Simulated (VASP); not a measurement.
# GaN (F-43m) in VASP: single point with r2SCAN

Aim: the single point of GaN with r2SCAN.

Program: VASP 6.6.1. These are calculated values, not measurements. Logs are shortened: lines on timing, memory, paths and dates and some standing lists are left out, and cuts for length are marked.

## (1) The cell of the first run

Symmetry: F-43m, No. 216, cubic system. Conventional cell: a = 4.498 Å, b = 4.498 Å, c = 4.498 Å, α = 90.00°, β = 90.00°, γ = 90.00°. Within 2.6 Å of Ga (site symmetry -43m) lie 4 N at 1.95 Å. Within 2.6 Å of N (site symmetry -43m) lie 4 Ga at 1.95 Å.

## (2) Single point, r2SCAN

File POSCAR:

```
GaN
1.0
    0.0000000000      2.2491509465      2.2491509465
    2.2491509465      0.0000000000      2.2491509465
    2.2491509465      2.2491509465      0.0000000000
Ga N
1 1
Direct
    0.0000000000      0.0000000000      0.0000000000
    0.2500000000      0.2500000000      0.2500000000
```

File INCAR.step1:

```
SYSTEM = GaN
PREC = Accurate
ENCUT = 1460
ISMEAR = 0
SIGMA = 0.02
LREAL = .FALSE.
LASPH = .TRUE.
NELM = 120
NBANDS = 16
GGA = PE
ALGO = Normal
EDIFF = 1E-5
LWAVE = .TRUE.
LCHARG = .FALSE.
GGA_COMPAT = .FALSE.
```

File INCAR.step2:

```
SYSTEM = GaN
PREC = Accurate
ENCUT = 1460
EDIFF = 1E-6
ISMEAR = 0
SIGMA = 0.02
LREAL = .FALSE.
LASPH = .TRUE.
NELM = 120
ALGO = Normal
ISIF = 2
LWAVE = .FALSE.
LCHARG = .TRUE.
METAGGA = R2SCAN
LMIXTAU = .TRUE.
LELF = .TRUE.
LVHAR = .TRUE.
NBANDS = 16
ISTART = 1
GGA_COMPAT = .FALSE.
```

File KPOINTS:

```
regular mesh
0
G
  10 10 10
  0 0 0
```

Potentials or basis: VASP PAW PBE potentials, release 64 (Ga_d, N_h).

Started as:

```sh
$ cat potpaw_PBE.64/Ga_d/POTCAR potpaw_PBE.64/N_h/POTCAR > POTCAR
$ cp INCAR.step1 INCAR
$ mpirun -np 1 vasp_std > vasp.out
$ cp INCAR.step2 INCAR
$ mpirun -np 1 vasp_std > vasp.out
```

OUTCAR:

```text
SYSTEM = GaN
   PREC = Accurate
   ENCUT = 1460
   EDIFF = 1E-6
   ISMEAR = 0
   LREAL = .FALSE.
   LASPH = .TRUE.
   NELM = 120
   ISIF = 2
   METAGGA = R2SCAN
   ISTART = 1

 ion  position               nearest neighbor table
   1  0.000  0.000  0.000-   2 1.95   2 1.95   2 1.95   2 1.95
   2  0.250  0.250  0.250-   1 1.95   1 1.95   1 1.95   1 1.95

  LATTYP: Found a face centered cubic cell.
 ALAT       =     4.4983018930

  Lattice vectors:

 A1 = (   0.0000000000,   2.2491509465,   2.2491509465)
 A2 = (   2.2491509465,   0.0000000000,   2.2491509465)
 A3 = (   2.2491509465,   2.2491509465,   0.0000000000)

Analysis of symmetry for initial positions (statically):
=====================================================================
 Subroutine PRICEL returns:
 Original cell was already a primitive cell.

 Routine SETGRP: Setting up the symmetry group for a
 face centered cubic supercell.

 Subroutine GETGRP returns: Found 24 space group operations
 (whereof 24 operations were pure point group operations)
 out of a pool of 48 trial point group operations.

The static configuration has the point symmetry T_d .

Analysis of symmetry for dynamics (positions and initial velocities):
=====================================================================
 Subroutine PRICEL returns:
 Original cell was already a primitive cell.

 Routine SETGRP: Setting up the symmetry group for a
 face centered cubic supercell.

 Subroutine GETGRP returns: Found 24 space group operations
 (whereof 24 operations were pure point group operations)
 out of a pool of 48 trial point group operations.

The dynamic configuration has the point symmetry T_d .

 Subroutine INISYM returns: Found 24 space group operations
 (whereof 24 operations are pure point group operations),
 and found     1 'primitive' translations

----------------------------------------------------------------------------------------

                                     Primitive cell

  volume of cell :      22.7555

  direct lattice vectors                    reciprocal lattice vectors
     0.000000000  2.249150946  2.249150946    -0.222306111  0.222306111  0.222306111
     2.249150946  0.000000000  2.249150946     0.222306111 -0.222306111  0.222306111
     2.249150946  2.249150946  0.000000000     0.222306111  0.222306111 -0.222306111

  length of vectors
     3.180779772  3.180779772  3.180779772     0.385045479  0.385045479  0.385045479
[... 80 lines left out ...]
   NELM   =    120;   NELMIN=  2; NELMDL=  0     # of ELM steps
   EDIFF  = 0.1E-05   stopping-criterion for ELM
   LREAL  =      F    real-space projection
   EDIFFG = 0.1E-04   stopping-criterion for IOM
   NSW    =      0    number of steps for IOM
   IBRION =     -1    ionic relax: 0-MD 1-quasi-New 2-CG
   NFREE  =      0    steps in history (QN), initial steepest desc. (CG)
   ISIF   =      2    stress and relaxation
   ISYM   =      2    0-nonsym 1-usesym 2-fastsym
   POTIM  = 0.5000    time-step for ionic-motion
   TEBEG  =    0.0;   TEEND  =   0.0 temperature during run
   PSTRESS=    0.0 pullay stress
   NELECT =      18.0000    total number of electrons
   NUPDOWN=      -1.0000    fix difference up-down
   EMIN   =  10.00;   EMAX   =-10.00  energy-range for DOS
   EFERMI =   0.00;   METHOD = LEGACY
   ISMEAR =     0;   SIGMA  =   0.02  broadening in eV -4-tet -1-fermi 0-gaus
   EFERMI_NEDOS =   21; number of points for ismear=-14 and -15
   IALGO  =     38    algorithm
   IMIX   =      4    mixing-type and parameters
     AMIX     =   0.40;   BMIX     =  1.00
     AMIX_MAG =   1.60;   BMIX_MAG =  1.00
  volume/ion in A,a.u.               =      11.38        76.78
  Fermi-wavevector in a.u.,A,eV,Ry     =   1.514039  2.861119 31.188827  2.292314
  Thomas-Fermi vector in A             =   2.623750
   LORBIT       =      0    0 simple, 1 ext, 2 COOP (PROOUT), +10 PAW based schemes
   METAGGA = R2SCAN    functional components
   LHFCALC =     F    Hartree Fock is set to
   AEXX    =    0.0000 exact exchange contribution
   IVDW    =     0    specifies the selected vdW correction
   LEPSILON=     F    determine dielectric tensor
   LRPA    =     F    only Hartree local field effects (RPA)
 non-spin polarized calculation
 Gauss-broadening in eV      SIGMA  =   0.02
  energy-cutoff  :     1460.00
  volume of cell :       22.76
 maximum number of plane-waves:      2900
   NGX = 19   NGY = 19   NGZ = 19

 number of electron      17.9999999 magnetization

 Free energy of the ion-electron system (eV)
  ---------------------------------------------------
  ext. energy  EPLUGINS =         0.00000000
  ---------------------------------------------------
  free energy    TOTEN  =       -21.90024066 eV

  energy without entropy =      -21.90024066  energy(sigma->0) =      -21.90024066

 E-fermi :   5.5410     XC(G=0): -12.6601

 val. band max:        5.3756230239   @ k =   0.0000   0.0000   0.0000
 cond. band min:       7.5331787204   @ k =   0.0000   0.0000   0.0000
 fundamental gap:      2.1575556965
 Fermi energy:         5.5410111202

 k-point     1 :       0.0000    0.0000    0.0000
  band No.  band energies     occupation
      1     -11.4054      2.00000
      2      -8.4589      2.00000
      3      -8.4589      2.00000
      4      -8.4589      2.00000
      5      -8.1016      2.00000
      6      -8.1016      2.00000
[... 433 lines left out ...]
      3      -8.2197      2.00000
      4      -8.2164      2.00000
      5      -8.0389      2.00000
      6      -7.2838      2.00000
[... 8 lines left out ...]
     15      28.7466      0.00000
     16      28.8319      0.00000

 [... further k-points ...]

------------------------ aborting loop because EDIFF is reached ----------------------------------------

  FORCE on cell =-STRESS in cart. coord.  units (eV):
  Direction    XX          YY          ZZ          XY          YZ          ZX
  --------------------------------------------------------------------------------------
  -------------------------------------------------------------------------------------
  Total        0.1514813      0.1514813      0.1514813      0.0000000      0.0000000      0.0000000
  in kB       10.6655635     10.6655635     10.6655635      0.0000000      0.0000000      0.0000000
  external PRESSURE =      10.6655635 kB  Pullay stress =       0.0000000 kB

 VOLUME and BASIS-vectors are now :
 -----------------------------------------------------------------------------
  energy-cutoff  :     1460.00
  volume of cell :       22.76
      direct lattice vectors                 reciprocal lattice vectors
     0.000000000  2.249150946  2.249150946    -0.222306111  0.222306111  0.222306111
     2.249150946  0.000000000  2.249150946     0.222306111 -0.222306111  0.222306111
     2.249150946  2.249150946  0.000000000     0.222306111  0.222306111 -0.222306111

 POSITION                                       TOTAL-FORCE (eV/Angst)
 -----------------------------------------------------------------------------------
      0.00000      0.00000      0.00000         0.000000      0.000000      0.000000
      1.12458      1.12458      1.12458        -0.000000     -0.000000     -0.000000
 -----------------------------------------------------------------------------------
    total drift:                               -0.000000     -0.000000     -0.000000

  FREE ENERGIE OF THE ION-ELECTRON SYSTEM (eV)
  ---------------------------------------------------
  free  energy   TOTEN  =       -21.9002406639 eV

  energy  without entropy=      -21.9002406639  energy(sigma->0) =      -21.90024066
```

OUTCAR.step1:

```text
SYSTEM = GaN
   PREC = Accurate
   ENCUT = 1460
   ISMEAR = 0
   LREAL = .FALSE.
   LASPH = .TRUE.
[... 677 lines left out ...]
      0.00000      0.00000      0.00000         0.000000     -0.000000     -0.000000
      1.12458      1.12458      1.12458        -0.000000      0.000000      0.000000
 -----------------------------------------------------------------------------------
    total drift:                               -0.000000     -0.000000     -0.000000

  FREE ENERGIE OF THE ION-ELECTRON SYSTEM (eV)
  ---------------------------------------------------
  free  energy   TOTEN  =       -12.1478889895 eV

  energy  without entropy=      -12.1478889895  energy(sigma->0) =      -12.14788899
```

It took 3.4 min on 1 thread of Intel Xeon Platinum 8259CL at 2.50GHz (Skylake/Cascade Lake), shared host; peak memory 0.32 GiB.

Results:

* Free energy: -21.9002 eV
* Pressure: 1.1 GPa
* Band gap on the k mesh: 2.16 eV

Caveat: the PAW data sets were made with another functional, which shifts forces and pressure a little.
